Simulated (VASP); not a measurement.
Here is a VASP 6.6.1 calculation.

The input INCAR:

```
PREC     = Accurate       # precision mode
ENCUT    = 500            # plane-wave cutoff, eV
EDIFF    = 1E-6           # SCF threshold, eV
ISMEAR   = 0              # smearing method
SIGMA    = 0.2            # smearing width, eV
LREAL    = False          # projectors in reciprocal space
LASPH    = True           # aspherical terms in the spheres
NELM     = 120            # most SCF steps
ALGO     = Normal         # electronic algorithm
ISIF     = 2              # what is computed and relaxed
LWAVE    = False          # write WAVECAR
LCHARG   = True           # write CHGCAR
GGA      = PE             # functional
LELF     = True           # ELF
LVHAR    = True         
NBANDS   = 40             # bands
GGA_COMPAT= False
```

File KPOINTS:

```
Automatic mesh
0
Gamma
  4 4 3
```

Contents of POSCAR:

```
Zr3TiB4
1.0
    5.2685338145      0.0000000000      0.0000000000
   -2.6342669072      4.5626841240      0.0000000000
    0.0000000000      0.0000000000      4.7471778947
Zr Ti B
3 1 4
Direct
    0.5000000000      0.0000000000      0.0000000000
    0.0000000000      0.5000000000      0.0000000000
    0.5000000000      0.5000000000      0.0000000000
    0.0000000000      0.0000000000      0.5000000000
    0.5000000000      0.0000000000      0.5000000000
    0.0000000000      0.5000000000      0.5000000000
    0.5000000000      0.5000000000      0.5000000000
    0.0000000000      0.0000000000      0.0000000000
```

Potentials or basis: VASP PAW PBE potentials, release 64 (Zr_sv, Ti_sv, B).

Command:

```console
$ cat potpaw_PBE.64/Zr_sv/POTCAR potpaw_PBE.64/Ti_sv/POTCAR potpaw_PBE.64/B/POTCAR > POTCAR
$ mpirun -np 1 vasp_std > vasp.out
```

Estimate the band gap on the k mesh.

zero (bands 30 and 31 overlap by 0.95 eV).

Estimate the pressure.

0.2 GPa.

Stress tensor (GPa, compression positive):
```
0.23 0.00 0.00
0.00 0.23 0.00
0.00 0.00 0.14
```

Caveat: the k points lie up to 0.44 Å⁻¹ apart, too coarse for converged energies and pressures of a metal.

Run time: the PBE single point behind this (8 atoms in its input) took 66 s of wall time on one MPI rank of Intel Xeon 8481C. The host was shared with other jobs, which can slow a run.
